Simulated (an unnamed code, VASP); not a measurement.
# MnO2 in VASP and in the unnamed code

File INCAR:

```
SYSTEM = MnO2
  PREC = Accurate
  ENCUT = 700
  EDIFF = 1E-6
  ISMEAR = 0
  SIGMA = 0.05
  LREAL = .False.
  LASPH = .True.
  NELM = 200
  ALGO = Normal
  ISIF = 2
  LWAVE = .False.
  LCHARG = .False.
  ISPIN = 2
  MAGMOM = 0.45 0.45 0 0 0 0
  LORBIT = 11
  LMAXMIX = 4
  LDAU = .True.
  LDAUTYPE = 2
  LDAUL = 2 -1
  LDAUU = 5.9 0
  LDAUJ = 0 0
  LDAUPRINT = 1
  GGA = PE
  NBANDS = 40
  GGA_COMPAT = .False.
```

Contents of KPOINTS:

```
Automatic mesh
0
Gamma
  5 5 8
  0 0 0
```

File POSCAR:

```
MnO2
1.0
    4.4000000000      0.0000000000      0.0000000000
    0.0000000000      4.4000000000      0.0000000000
    0.0000000000      0.0000000000      2.8700000000
Mn O
2 4
Direct
    0.0000000000      0.0000000000      0.0000000000
    0.5000000000      0.5000000000      0.5000000000
    0.3030000000      0.3030000000      0.0000000000
    0.1970000000      0.8030000000      0.5000000000
    0.6970000000      0.6970000000      0.0000000000
    0.8030000000      0.1970000000      0.5000000000
```

Input for the unnamed code:

```yaml
crystal:
  lattice:
    - [4.4, 0.0, 0.0]
    - [0.0, 4.4, 0.0]
    - [0.0, 0.0, 2.87]
  atoms:
    - { symbol: Mn, position: [0.0, 0.0, 0.0], spin: 0.45 }
    - { symbol: Mn, position: [0.5, 0.5, 0.5], spin: 0.45 }
    - { symbol: O, position: [0.303, 0.303, 0.0] }
    - { symbol: O, position: [0.197, 0.803, 0.5] }
    - { symbol: O, position: [0.697, 0.697, 0.0] }
    - { symbol: O, position: [0.803, 0.197, 0.5] }
magnetization:
  spin_polarized: true
hamiltonian:
  xc: pbe
  pseudopotentials: { kind: paw }
  hubbard: { sites: [{ species: Mn, l: d, u_eff: 5.9 }] }
basis:
  ecutwfc: 420
kpoints:
  mp_grid: { grid: [5, 5, 8] }
scf:
  occupations: { method: gaussian, width: 0.05 }
  lower_state_search: "off"
output:
  forces: true
  stress: true
```

Change from the starting cell: parallel moments scaled by 0.1, free total moment.

Alike in both runs: task single point; functional PBE; k mesh 5 × 5 × 8; occupations gaussian, width 0.05 eV; collinear spin; Hubbard terms Mn d U = 5.9 eV.

|  | VASP | unnamed code |
| --- | --- | --- |
| version | VASP 6.6.1 | unnamed code |
| potentials or method | VASP PAW PBE potentials, release 64 (Mn_sv, O) | PAW, plane waves, scalar-relativistic |
| plane-wave cutoff (eV) | 700 | 420 |
| valence electrons in the cell | 54 | 54 |

```csv
,VASP,unnamed code,unnamed code less VASP
pressure (GPa),11.2,16.1,+4.90
"traceless stress, the component that is largest in VASP (GPa)",2.47,4.45,+1.977
rms of the force components (eV/Å),0.123,0.091,-0.0314
net moment per atom (μB),1.00,1.01,+0.006
size of the moment on the site where the two differ most (μB),3.08,2.87,-0.213
```

Site moments also hang on the region over which each program counts them. The programs project onto different local orbitals, so the same U acts differently, and such runs can settle in different states. Atom by atom the forces differ by 0.031 eV/Å (rms over components). The unnamed code's warnings: filled band counts differ across k points.
